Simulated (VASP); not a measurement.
## CaF2: single point with PBEsol

Crystal: CaF2.

```
CELL_PARAMETERS angstrom
0.00000 2.73100 2.73100
2.73100 0.00000 2.73100
2.73100 2.73100 0.00000
ATOMIC_POSITIONS crystal
Ca 0.00000 0.00000 0.00000
F 0.25000 0.25000 0.25000
F 0.74634 0.75366 0.74634
```

```json
{
  "Program": "VASP 6.6.1",
  "Task": "single point",
  "Functional": "PBEsol",
  "Potentials or basis": "VASP PAW PBE potentials, release 64 (Ca_sv, F)",
  "Cutoff": "600 eV",
  "k mesh": "5 × 5 × 5",
  "Occupations": "gaussian, width 0.01 eV",
  "Spin": "no spin polarisation"
}
```

* Pressure: -1.7 GPa
* Largest force: 0.088 eV/Å
* Band gap on the k mesh: 7.15 eV (least direct gap 7.35 eV)

Forces on the atoms (eV/Å):
```
Ca   0.000 -0.042  0.000
F    0.000 -0.046  0.000
F    0.000  0.088  0.000
```

Stress tensor (GPa, compression positive):
```
-1.66  0.00 -0.18
 0.00 -1.65  0.00
-0.18  0.00 -1.66
```

Levels at points of the mesh, in eV from the valence-band top:
```
           k point  band 9  band 10  band 11  band 12  band 13  band 14  band 15  band 16
(0.00, 0.00, 0.00)   -2.07    -0.20    -0.20    -0.20     7.15     9.18     9.18    11.26
```

Run time: 11 s on 1 thread of Intel(R) Xeon(R) 6975P-C (Granite Rapids), with other jobs on the host, peak memory 0.18 GiB.

Caveat: the PAW data sets were made with another functional, which shifts forces and pressure a little; an odd mesh through Γ misses points on the zone boundary, where band edges can lie. Expect the measured gap to be larger: semilocal functionals such as PBEsol lack the derivative discontinuity.
